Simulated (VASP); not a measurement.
Set up this calculation in VASP 6.6.1, as the native input.

```
Task                   : single point
Functional             : PBE
Potentials or basis    : VASP PAW PBE potentials, release 64 (Fe, O)
Cutoff                 : 600 eV
k mesh                 : 9 × 9 × 9
Occupations            : gaussian, width 0.03 eV
Spin                   : collinear spin, ferromagnetic start
Starting moments       : [4.0, 0.0] μB
Hubbard terms          : Fe d U = 6.2 eV
Dipole correction      : no
Further INCAR settings : ALGO = Normal; EDIFF = 1e-06; NBANDS = 18
```

The structure of FeO lies in POSCAR:

```
FeO
1.0
    1.5176813800      0.8762337500      2.5157933600
   -1.5176813800      0.8762337500      2.5157933600
    0.0000000000     -1.7524675000      2.5157933600
Fe O
1 1
Direct
    0.0000000000      0.0000000000      0.0000000000
    0.5000000000      0.5000000000      0.5000000000
```

These files were run (other wordings do the same):

INCAR

```
PREC     = Accurate       # precision mode
ENCUT    = 600            # plane-wave cutoff, eV
EDIFF    = 1E-6           # SCF threshold, eV
ISMEAR   = 0              # smearing method
SIGMA    = 0.03           # smearing width, eV
LREAL    = F              # projectors in reciprocal space
LASPH    = T              # aspherical terms in the spheres
NELM     = 200            # most SCF steps
ALGO     = Normal         # electronic algorithm
ISIF     = 2              # what is computed and relaxed
LWAVE    = F              # write WAVECAR
LCHARG   = T              # write CHGCAR
ISPIN    = 2              # spin polarisation
MAGMOM   = 4 0            # initial moments
LORBIT   = 11             # projections on sites
LMAXMIX  = 4              # l up to which the mixer works
LDAU     = T              # DFT+U
LDAUTYPE = 2            
LDAUL    = 2 -1           # shell
LDAUU    = 6.2 0          # U, eV
LDAUJ    = 0 0          
LDAUPRINT= 1            
GGA      = PE             # functional
LELF     = T              # ELF
LVHAR    = T            
NBANDS   = 18             # bands
GGA_COMPAT= F
```

KPOINTS

```
regular mesh
0
Gamma
  9 9 9
```

Potentials or basis: VASP PAW PBE potentials, release 64 (Fe, O).

The run is started by

```bash
$ cat potpaw_PBE.64/Fe/POTCAR potpaw_PBE.64/O/POTCAR > POTCAR
$ mpirun -np 1 vasp_std > vasp.out
```

Results of the run:

The pressure is -2.1 GPa, the band gap on the k mesh is zero (filled and empty bands overlap) and the net moment is 4.00 μB per cell. The site moments are Fe +3.92; O +0.16 μB and the valence electrons inside the program's atomic spheres are Fe 6.75; O 5.02.

Caveat: a cell with one magnetic atom can't hold antiferromagnetic order, which such compounds often take.

It took 76 s on 1 thread of Intel(R) Xeon(R) Processor (Emerald Rapids), with other jobs on the host, peak memory 0.19 GiB.
